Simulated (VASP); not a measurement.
CdH2:

```xyz
3
Lattice="0.0000 2.5272 2.5272 2.5272 0.0000 2.5272 2.5272 2.5272 0.0000" Properties=species:S:1:pos:R:3 pbc="T T T"
Cd    0.0000    0.0000    0.0000
H     1.2636    1.2636    1.2636
H     3.7908    3.7908    3.7908
```

Base run:

* Program: VASP 6.6.1
* Functional: r2SCAN
* Potentials or basis: VASP PAW PBE potentials, release 64 (Cd, H)
* Cutoff: 550 eV
* k mesh: 6 × 6 × 6
* Occupations: fermi-dirac, width 0.02 eV
* Spin: no spin polarisation

Its results: band gap on the k mesh zero (bands 7 and 8 overlap by 0.44 eV); pressure 0.3 GPa.

Problem. The run is repeated on the same cell with these changes: functional from r2SCAN to PBE-based screened hybrid with 15 % exact exchange; cutoff from 550 eV to 400 eV; k mesh from 6 × 6 × 6 to 4 × 4 × 4. What comes out?

Solution. Band gap on the k mesh zero (bands 7 and 8 overlap by 0.43 eV); pressure -0.1 GPa.

Several settings changed at once.

Caveats: some runs use coarse meshes; the structure was generated, so it needn't be the stable form of CdH2; the PAW data sets were made with another functional, which shifts forces and pressure a little.

Time and hardware: of two timed runs behind this (inputs of 3 atoms), the shorter took 59 s of wall time and the longer 82 s, on one MPI rank of Intel Xeon (Emerald Rapids) or Intel Xeon 8481C. Among them: r2SCAN single point, 59 s. Launch command: `mpirun -np 1 vasp_std > vasp.out`. The hosts were shared, so the times are rough.
